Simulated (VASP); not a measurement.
Input of a VASP 6.6.1 run:

The input INCAR:

```
PREC = Accurate
ENCUT = 600
EDIFF = 1E-6
ISMEAR = 1
SIGMA = 0.1
LREAL = F
LASPH = T
NELM = 120
ALGO = Normal
ISIF = 2
LWAVE = F
LCHARG = F
GGA = PS
NBANDS = 16
GGA_COMPAT = F
```

KPOINTS

```
Automatic mesh
0
Gamma
  11 11 11
```

Contents of POSCAR:

```
ZrN
1.0
    0.0000000000      2.3076412521      2.3076412521
    2.3076412521      0.0000000000      2.3076412521
    2.3076412521      2.3076412521      0.0000000000
Zr N
1 1
Direct
    0.5000000000      0.5000000000      0.5000000000
    0.0000000000      0.0000000000      0.0000000000
```

Potentials or basis: VASP PAW PBE potentials, release 64 (Zr_sv, N).

Command:

```sh
$ cat potpaw_PBE.64/Zr_sv/POTCAR potpaw_PBE.64/N/POTCAR > POTCAR
$ mpirun -np 1 vasp_std > vasp.out
```

Question: What does it give for the band gap on the k mesh?

Answer: Zero (an odd number of electrons rules out a gap without spin polarisation).

Question: What does it give for the pressure?

Answer: -9.9 GPa.

Caveat: the cell stands under tension; the PAW data sets were made with another functional, which shifts forces and pressure a little; an odd number of electrons without spin polarisation forces a metal; a magnetic or distorted state may lie lower.

Timing: the PBEsol single point behind this (2 atoms in its input) needed 49 s of wall time on one MPI rank of Intel Xeon 8259CL. The host was shared, so the time is rough.
